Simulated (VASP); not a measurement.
# Mg (Im-3m) in VASP: further runs, part 2 of 2

VASP 6.6.1. The steps go on from the part before.

## 4. Single point, r2SCAN

Contents of POSCAR:

```
Mg
1.0
   -1.7876214301      1.7876214301      1.7876214301
    1.7876214301     -1.7876214301      1.7876214301
    1.7876214301      1.7876214301     -1.7876214301
Mg
1
Direct
    0.0000000000      0.0000000000      0.0000000000
```

Contents of INCAR.step1:

```
SYSTEM = Mg
  ALGO = Normal
  EDIFF = 1E-5
  ENCUT = 660
  GGA = PE
  GGA_COMPAT = .FALSE.
  ISMEAR = 0
  LASPH = .TRUE.
  LCHARG = .FALSE.
  LREAL = .FALSE.
  LWAVE = .TRUE.
  NBANDS = 7
  NELM = 120
  PREC = Accurate
  SIGMA = 0.05
```

Contents of INCAR.step2:

```
SYSTEM = Mg
  ALGO = Normal
  EDIFF = 1E-6
  ENCUT = 660
  GGA_COMPAT = .FALSE.
  ISIF = 2
  ISMEAR = 0
  ISTART = 1
  LASPH = .TRUE.
  LCHARG = .TRUE.
  LELF = .TRUE.
  LMIXTAU = .TRUE.
  LREAL = .FALSE.
  LVHAR = .TRUE.
  LWAVE = .FALSE.
  METAGGA = R2SCAN
  NBANDS = 7
  NELM = 120
  PREC = Accurate
  SIGMA = 0.05
```

Contents of KPOINTS:

```
k-points
0
G
  16 16 16
  0 0 0
```

Potentials or basis: VASP PAW PBE potentials, release 64 (Mg).

Started as:

```console
> cat potpaw_PBE.64/Mg/POTCAR > POTCAR
> cp INCAR.step1 INCAR
> mpirun -np 1 vasp_std > vasp.out
> cp INCAR.step2 INCAR
> mpirun -np 1 vasp_std > vasp.out
```

OUTCAR:

```text
SYSTEM = Mg
   EDIFF = 1E-6
   ENCUT = 660
   ISIF = 2
   ISMEAR = 0
   ISTART = 1
   LASPH = .TRUE.
   LREAL = .FALSE.
   METAGGA = R2SCAN
   NELM = 120
   PREC = Accurate

 ion  position               nearest neighbor table
   1  0.000  0.000  0.000-

  LATTYP: Found a body centered cubic cell.
 ALAT       =     3.5752428602

  Lattice vectors:

 A1 = (  -1.7876214301,   1.7876214301,   1.7876214301)
 A2 = (   1.7876214301,  -1.7876214301,   1.7876214301)
 A3 = (   1.7876214301,   1.7876214301,  -1.7876214301)

Analysis of symmetry for initial positions (statically):
=====================================================================
 Subroutine PRICEL returns:
 Original cell was already a primitive cell.

 Routine SETGRP: Setting up the symmetry group for a
 body centered cubic supercell.

 Subroutine GETGRP returns: Found 48 space group operations
 (whereof 48 operations were pure point group operations)
 out of a pool of 48 trial point group operations.

The static configuration has the point symmetry O_h .

Analysis of symmetry for dynamics (positions and initial velocities):
=====================================================================
 Subroutine PRICEL returns:
 Original cell was already a primitive cell.

 Routine SETGRP: Setting up the symmetry group for a
 body centered cubic supercell.

 Subroutine GETGRP returns: Found 48 space group operations
 (whereof 48 operations were pure point group operations)
 out of a pool of 48 trial point group operations.

The dynamic configuration has the point symmetry O_h .

 Subroutine INISYM returns: Found 48 space group operations
 (whereof 48 operations are pure point group operations),
 and found     1 'primitive' translations

----------------------------------------------------------------------------------------

                                     Primitive cell

  volume of cell :      22.8500

  direct lattice vectors                    reciprocal lattice vectors
    -1.787621430  1.787621430  1.787621430     0.000000000  0.279701279  0.279701279
     1.787621430 -1.787621430  1.787621430     0.279701279  0.000000000  0.279701279
     1.787621430  1.787621430 -1.787621430     0.279701279  0.279701279  0.000000000

  length of vectors
     3.096251142  3.096251142  3.096251142     0.395557342  0.395557342  0.395557342

  position of ions in fractional coordinates (direct lattice)
     0.000000000  0.000000000  0.000000000

  ion indices of the primitive-cell ions
   primitive index   ion index
                 1           1

----------------------------------------------------------------------------------------

 KPOINTS: k-points

Automatic generation of k-mesh.
 Grid dimensions read from file:
 generate k-points for:   16   16   16

 Generating k-lattice:

  Cartesian coordinates                     Fractional coordinates (reciprocal lattice)
     0.000000000  0.017481330  0.017481330     0.062500000  0.000000000  0.000000000
     0.017481330  0.000000000  0.017481330     0.000000000  0.062500000  0.000000000
     0.017481330  0.017481330  0.000000000     0.000000000  0.000000000  0.062500000

  Length of vectors
     0.024722334  0.024722334  0.024722334

  Shift w.r.t. Gamma in fractional coordinates (k-lattice)
     0.000000000  0.000000000  0.000000000

 Subroutine IBZKPT returns following result:
 ===========================================

 Found    145 irreducible k-points:

 Following reciprocal coordinates:
            Coordinates               Weight
  0.000000  0.000000  0.000000      1.000000
  0.062500  0.000000  0.000000     12.000000
  0.125000  0.000000  0.000000     12.000000
  0.187500  0.000000  0.000000     12.000000
  0.250000  0.000000  0.000000     12.000000
  0.312500  0.000000  0.000000     12.000000
[... 16 lines left out ...]
  0.187500  0.187500  0.000000     24.000000
  0.250000  0.187500 -0.000000     48.000000
 [... further k-points ...]
   k-points           NKPTS =    145   k-points in BZ     NKDIM =    145   number of bands    NBANDS=      7
   number of dos      NEDOS =    301   number of ions     NIONS =      1
   total plane-waves  NPLWV =  21952
   dimension x,y,z NGX =    28 NGY =   28 NGZ =   28
   dimension x,y,z NGXF=    56 NGYF=   56 NGZF=   56
   ions per type =               1
   NGX,Y,Z   is equivalent  to a cutoff of  15.03, 15.03, 15.03 a.u.
   NGXF,Y,Z  is equivalent  to a cutoff of  30.07, 30.07, 30.07 a.u.
 SYSTEM =  Mg
   PREC   = accura    normal or accurate (medium, high low for compatibility)
   ISTART =      1    job   : 0-new  1-cont  2-samecut
   ICHARG =      0    charge: 1-file 2-atom 10-const
   ISPIN  =      1    spin polarized calculation?
   LNONCOLLINEAR =      F non collinear calculations
   LSORBIT =      F    spin-orbit coupling
   LASPH  =      T    aspherical Exc in radial PAW
   ENCUT  =  660.0 eV  48.51 Ry    6.96 a.u.   6.49  6.49  6.49*2*pi/ulx,y,z
   NELM   =    120;   NELMIN=  2; NELMDL=  0     # of ELM steps
   EDIFF  = 0.1E-05   stopping-criterion for ELM
   LREAL  =      F    real-space projection
   EDIFFG = 0.1E-04   stopping-criterion for IOM
   NSW    =      0    number of steps for IOM
   IBRION =     -1    ionic relax: 0-MD 1-quasi-New 2-CG
   NFREE  =      0    steps in history (QN), initial steepest desc. (CG)
   ISIF   =      2    stress and relaxation
   ISYM   =      2    0-nonsym 1-usesym 2-fastsym
   POTIM  = 0.5000    time-step for ionic-motion
   TEBEG  =    0.0;   TEEND  =   0.0 temperature during run
   PSTRESS=    0.0 pullay stress
   NELECT =       2.0000    total number of electrons
   NUPDOWN=      -1.0000    fix difference up-down
   EMIN   =  10.00;   EMAX   =-10.00  energy-range for DOS
   EFERMI =   0.00;   METHOD = LEGACY
   ISMEAR =     0;   SIGMA  =   0.05  broadening in eV -4-tet -1-fermi 0-gaus
   EFERMI_NEDOS =   21; number of points for ismear=-14 and -15
   IALGO  =     38    algorithm
   IMIX   =      4    mixing-type and parameters
     AMIX     =   0.40;   BMIX     =  1.00
     AMIX_MAG =   1.60;   BMIX_MAG =  1.00
  volume/ion in A,a.u.               =      22.85       154.20
  Fermi-wavevector in a.u.,A,eV,Ry     =   0.726869  1.373583  7.188476  0.528338
  Thomas-Fermi vector in A             =   1.817950
   LORBIT       =      0    0 simple, 1 ext, 2 COOP (PROOUT), +10 PAW based schemes
   METAGGA = R2SCAN    functional components
   LHFCALC =     F    Hartree Fock is set to
   AEXX    =    0.0000 exact exchange contribution
   IVDW    =     0    specifies the selected vdW correction
   LEPSILON=     F    determine dielectric tensor
   LRPA    =     F    only Hartree local field effects (RPA)
 non-spin polarized calculation
 Gauss-broadening in eV      SIGMA  =   0.05
  energy-cutoff  :      660.00
  volume of cell :       22.85
 maximum number of plane-waves:       935
 NGX is ok and might be reduce to    28

 number of electron       2.0000000 magnetization

 Free energy of the ion-electron system (eV)
  ---------------------------------------------------
  ext. energy  EPLUGINS =         0.00000000
  ---------------------------------------------------
  free energy    TOTEN  =        -4.11946468 eV

  energy without entropy =       -4.11889062  energy(sigma->0) =       -4.11917765

 E-fermi :   2.7078     XC(G=0):  -9.0543

 val. band max:        2.6637379802   @ k =   0.5000   0.5000   0.1875
 cond. band min:       2.7153180954   @ k =   0.3750   0.1250   0.0625
 fundamental gap:      0.0515801152
 Fermi energy:         2.7078330077

 k-point     1 :       0.0000    0.0000    0.0000
  band No.  band energies     occupation
      1      -4.7326      2.00000
      2      16.6247      0.00000
      3      16.6247      0.00000
      4      16.6247      0.00000
      5      18.7863      0.00000
      6      18.7863      0.00000
      7      19.1458      0.00000
[... 221 lines left out ...]
 k-point    24 :       0.2500    0.1875   -0.0000
  band No.  band energies     occupation
      1      -1.1649      2.00000
      2       6.1804      0.00000
      3       7.9558      0.00000
      4      12.3424      0.00000
      5      16.5173      0.00000
      6      18.2155      0.00000
      7      21.0483      0.00000

 [... further k-points ...]

------------------------ aborting loop because EDIFF is reached ----------------------------------------

  FORCE on cell =-STRESS in cart. coord.  units (eV):
  Direction    XX          YY          ZZ          XY          YZ          ZX
  --------------------------------------------------------------------------------------
  -------------------------------------------------------------------------------------
  Total       -0.1164775     -0.1164775     -0.1164775     -0.0000000     -0.0000000      0.0000000
  in kB       -8.1670615     -8.1670615     -8.1670615     -0.0000000     -0.0000000      0.0000000
  external PRESSURE =      -8.1670615 kB  Pullay stress =       0.0000000 kB

 VOLUME and BASIS-vectors are now :
 -----------------------------------------------------------------------------
  energy-cutoff  :      660.00
  volume of cell :       22.85
      direct lattice vectors                 reciprocal lattice vectors
    -1.787621430  1.787621430  1.787621430     0.000000000  0.279701279  0.279701279
     1.787621430 -1.787621430  1.787621430     0.279701279  0.000000000  0.279701279
     1.787621430  1.787621430 -1.787621430     0.279701279  0.279701279  0.000000000

 POSITION                                       TOTAL-FORCE (eV/Angst)
 -----------------------------------------------------------------------------------
      0.00000      0.00000      0.00000        -0.000000     -0.000000      0.000000
 -----------------------------------------------------------------------------------
    total drift:                               -0.000000     -0.000000     -0.000000

  FREE ENERGIE OF THE ION-ELECTRON SYSTEM (eV)
  ---------------------------------------------------
  free  energy   TOTEN  =        -4.1194646815 eV

  energy  without entropy=       -4.1188906205  energy(sigma->0) =       -4.11917765
```

It took 79 s on 1 thread of Intel Xeon Platinum 8375C at 2.90GHz (Ice Lake), shared host; peak memory 0.18 GiB.

Results:

| Item | Value |
| --- | --- |
| Free energy | -4.1195 eV |
| Pressure | -0.8 GPa |
| Band gap on the k mesh | zero (bands 1 and 2 overlap by 5.00 eV) |

Caveat: the PAW data sets were made with another functional, which shifts forces and pressure a little.

## 5. Single point, r2SCAN (22.76 Å³/atom)

This run uses another cell than the first one, of 22.76 Å³/atom.

Contents of POSCAR:

```
Mg
1.0
   -1.7852347498      1.7852347498      1.7852347498
    1.7852347498     -1.7852347498      1.7852347498
    1.7852347498      1.7852347498     -1.7852347498
Mg
1
Direct
    0.0000000000      0.0000000000      0.0000000000
```

Contents of INCAR.step1:

```
  ALGO = Normal
  EDIFF = 1E-5
  ENCUT = 660
  GGA = PE
  GGA_COMPAT = False
  ISMEAR = 0
  LASPH = True
  LCHARG = False
  LREAL = False
  LWAVE = True
  NBANDS = 7
  NELM = 120
  PREC = Accurate
  SIGMA = 0.05
```

Contents of INCAR.step2:

```
  ALGO = Normal
  EDIFF = 1E-6
  ENCUT = 660
  GGA_COMPAT = False
  ISIF = 2
  ISMEAR = 0
  ISTART = 1
  LASPH = True
  LCHARG = False
  LMIXTAU = True
  LREAL = False
  LWAVE = False
  METAGGA = R2SCAN
  NBANDS = 7
  NELM = 120
  PREC = Accurate
  SIGMA = 0.05
```

Contents of KPOINTS:

```
k-points
0
Gamma
  16 16 16
```

Potentials or basis: VASP PAW PBE potentials, release 64 (Mg).

Started as:

```console
> cat potpaw_PBE.64/Mg/POTCAR > POTCAR
> cp INCAR.step1 INCAR
> mpirun -np 1 vasp_std > vasp.out
> cp INCAR.step2 INCAR
> mpirun -np 1 vasp_std > vasp.out
```

OUTCAR:

```text
EDIFF = 1E-6
   ENCUT = 660
   ISIF = 2
   ISMEAR = 0
   ISTART = 1
   LASPH = True
   LREAL = False
   METAGGA = R2SCAN
   NELM = 120
   PREC = Accurate

 ion  position               nearest neighbor table
   1  0.000  0.000  0.000-

  LATTYP: Found a body centered cubic cell.
 ALAT       =     3.5704694996

  Lattice vectors:

 A1 = (  -1.7852347498,   1.7852347498,   1.7852347498)
 A2 = (   1.7852347498,  -1.7852347498,   1.7852347498)
[... 420 lines left out ...]
      7      21.1145      0.00000

 [... further k-points ...]

------------------------ aborting loop because EDIFF is reached ----------------------------------------

  FORCE on cell =-STRESS in cart. coord.  units (eV):
  Direction    XX          YY          ZZ          XY          YZ          ZX
  --------------------------------------------------------------------------------------
  -------------------------------------------------------------------------------------
  Total       -0.0952355     -0.0952355     -0.0952355      0.0000000      0.0000000      0.0000000
  in kB       -6.7044545     -6.7044545     -6.7044545      0.0000000      0.0000000      0.0000000
  external PRESSURE =      -6.7044545 kB  Pullay stress =       0.0000000 kB

 VOLUME and BASIS-vectors are now :
 -----------------------------------------------------------------------------
  energy-cutoff  :      660.00
  volume of cell :       22.76
      direct lattice vectors                 reciprocal lattice vectors
    -1.785234750  1.785234750  1.785234750     0.000000000  0.280075211  0.280075211
     1.785234750 -1.785234750  1.785234750     0.280075211  0.000000000  0.280075211
     1.785234750  1.785234750 -1.785234750     0.280075211  0.280075211  0.000000000

 POSITION                                       TOTAL-FORCE (eV/Angst)
 -----------------------------------------------------------------------------------
      0.00000      0.00000      0.00000        -0.000000     -0.000000      0.000000
 -----------------------------------------------------------------------------------
    total drift:                               -0.000000     -0.000000      0.000000

  FREE ENERGIE OF THE ION-ELECTRON SYSTEM (eV)
  ---------------------------------------------------
  free  energy   TOTEN  =        -4.1198945648 eV

  energy  without entropy=       -4.1193172421  energy(sigma->0) =       -4.11960590
```

OUTCAR.step1:

```text
EDIFF = 1E-5
   ENCUT = 660
   GGA = PE
   ISMEAR = 0
   LASPH = True
   LREAL = False
[... 455 lines left out ...]

 POSITION                                       TOTAL-FORCE (eV/Angst)
 -----------------------------------------------------------------------------------
      0.00000      0.00000      0.00000         0.000000     -0.000000      0.000000
 -----------------------------------------------------------------------------------
    total drift:                               -0.000000     -0.000000      0.000000

  FREE ENERGIE OF THE ION-ELECTRON SYSTEM (eV)
  ---------------------------------------------------
  free  energy   TOTEN  =        -1.4775463492 eV

  energy  without entropy=       -1.4769635793  energy(sigma->0) =       -1.47725496
```

It took 67 s on 1 thread of Intel Xeon Platinum 8375C at 2.90GHz (Ice Lake), shared host; peak memory 0.18 GiB.

Results:

* Free energy: -4.1199 eV
* Pressure: -0.7 GPa
* Band gap on the k mesh: zero (bands 1 and 2 overlap by 5.02 eV)

Caveat: the PAW data sets were made with another functional, which shifts forces and pressure a little.

## 6. The runs side by side

| level | cell | k mesh | cutoff (eV) | gap on the mesh (eV) | pressure (GPa) |
| --- | --- | --- | --- | --- | --- |
| PBE | a = 3.096 Å, angles 109.5°, 1 atom | 8 × 8 × 8 | 600 | none | -0.1 |
| r2SCAN | a = 3.081 Å, angles 109.5°, 1 atom | 16 × 16 × 16 | 660 | none | -0.3 |
| r2SCAN | a = 3.096 Å, angles 109.5°, 1 atom | 16 × 16 × 16 | 660 | none | -0.8 |
| r2SCAN | a = 3.092 Å, angles 109.5°, 1 atom | 16 × 16 × 16 | 660 | none | -0.7 |

Alike in all rows: task single point; potentials or basis VASP PAW PBE potentials, release 64 (Mg); no spin polarisation; smearing gaussian 0.05 eV.

Caveats: the PAW data sets were made with another functional, which shifts forces and pressure a little (at least some runs).

Absolute energies hang on the potentials; compare differences alone.

The gap in the log of VASP goes by the Fermi energy; the results here count the filled bands.